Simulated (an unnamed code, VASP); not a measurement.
Pt2Rh in VASP and in the unnamed code

```
Rh Pt
1.0
     4.53251   -1.22027   -0.00001
    -1.22027    4.53250    0.00002
    -0.00001    0.00001    4.59819
Rh Pt
2 4
Direct
  0.91592 0.91665 0.00087
  0.58440 0.58513 0.50086
  0.25402 0.58548 0.00086
  0.24629 0.91630 0.50086
  0.58475 0.25476 0.00087
  0.91557 0.24702 0.50087
```

Alike in both runs: functional PBEsol; k mesh 4 × 4 × 5; occupations methfessel-paxton of order 1, width 0.05 eV; no spin polarisation.

The unnamed code relaxed the structure, and its values are those at the end. VASP's run is a single point on that final structure, the one shown.

|  | VASP | unnamed code |
| --- | --- | --- |
| version | VASP 6.6.1 | unnamed code |
| potentials or method | VASP PAW PBE potentials, release 64 (Rh_pv, Pt), cutoff 520 eV | PAW plane waves |
| valence electrons in the cell | 70 | 106 |

The unnamed code gave:

- gap on the k mesh at the Fermi level (eV): none
- pressure (GPa): 0.0

Q: Estimate VASP's values.

A: gap on the k mesh at the Fermi level (eV): none; pressure (GPa): -0.3.

VASP's potentials were made for PBE, not for PBEsol. A gap of «none» marks a metal or a gap that the smearing closes. With one functional, cell and mesh, what is left measures potentials, basis and numerics. VASP's potentials hold 70 valence electrons a cell and the unnamed code's 106, so a difference there can come from the potentials and not from the codes. The unnamed code's warnings: relaxation start displaced.

The k mesh is coarse, so the values compare programs but aren't converged. Spin-orbit coupling is off throughout.
